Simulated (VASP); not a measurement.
**Co: single point with HSE06**

Crystal: Co.

```
Co
1.0
     0.00000    1.74770    1.74770
     1.74770    0.00000    1.74770
     1.74770    1.74770    0.00000
Co
1
Direct
  0.00000 0.00000 0.00000
```

This isn't the form of Co at room conditions, which is hcp.

```json
{"Program": "VASP 6.6.1", "Task": "single point", "Functional": "HSE06", "Potentials or basis": "VASP PAW PBE potentials, release 64 (Co)", "Cutoff": "520 eV", "k mesh": "6 × 6 × 6", "Occupations": "fermi-dirac, width 0.1 eV", "Spin": "no spin polarisation"}
```

- Pressure: -14.8 GPa
- Band gap on the k mesh: zero (an odd number of electrons rules out a gap without spin polarisation)

Levels at points of the mesh, in eV from the Fermi level:
```
           k point  band 1  band 2  band 3  band 4  band 5  band 6  band 7  band 8  band 9
(0.00, 0.00, 0.00)   -9.61   -2.11   -2.11   -2.11   -1.81   -1.81   24.80   29.85   29.85
(0.50, 0.00, 0.00)   -5.26   -2.90   -2.90    0.30    0.49    0.49    8.43   23.39   27.52
(0.50, 0.50, 0.00)   -5.91   -4.56   -0.84    1.26    1.26    3.42   11.64   16.95   16.95
```

Wall time 10 min on 1 thread of Intel Xeon 8259CL, with other jobs on the host, peak memory 0.22 GiB.

Caveat: the k points lie up to 0.52 Å⁻¹ apart, too coarse for converged energies and pressures of a metal; the PAW data sets were made with another functional, which shifts forces and pressure a little; the run has no spin polarisation. Spin polarisation is off, so any magnetic state and its effect on volume and gap are missing.
